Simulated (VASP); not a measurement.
## HfS2: single point with PBE+D3(BJ)

Slab: HfS2, a slab with vacuum.

```
CELL_PARAMETERS angstrom
3.61800 0.00000 0.00000
-1.80900 3.13328 0.00000
0.00000 0.00000 32.00000
ATOMIC_POSITIONS crystal
Hf 0.00000 0.00000 0.50000
S 0.33333 0.66667 0.54667
S 0.66667 0.33333 0.45333
```

```json
{
  "Program": "VASP 6.6.1",
  "Task": "single point",
  "Functional": "PBE",
  "Dispersion": "D3(BJ)",
  "Potentials or basis": "VASP PAW PBE potentials, release 64 (Hf_pv, S)",
  "Cutoff": "400 eV",
  "k mesh": "9 × 9 × 1",
  "Occupations": "gaussian, width 0.02 eV",
  "Spin": "no spin polarisation"
}
```

```yaml
Largest_force: 0.516 eV/Å
Band_gap_on_the_k_mesh: 1.14 eV, indirect (least direct gap 2.06 eV)
Dispersion_energy_per_atom: -0.227 eV
```

Forces on the atoms (eV/Å):
```
Hf   0.000  0.000  0.000
S    0.000  0.000 -0.516
S    0.000  0.000  0.516
```

Levels at points of the mesh, in eV from the valence-band top:
```tsv
k point	band 9	band 10	band 11	band 12	band 13	band 14
(0.00, 0.00, 0.00)	-1.00	0.00	0.00	2.06	2.06	2.61
```

Run time: 100 s on 1 thread of Intel Xeon 6975P-C, on a shared host, peak memory 0.33 GiB.

Caveat: spin-orbit coupling is left out, which moves the levels of the heavy elements.
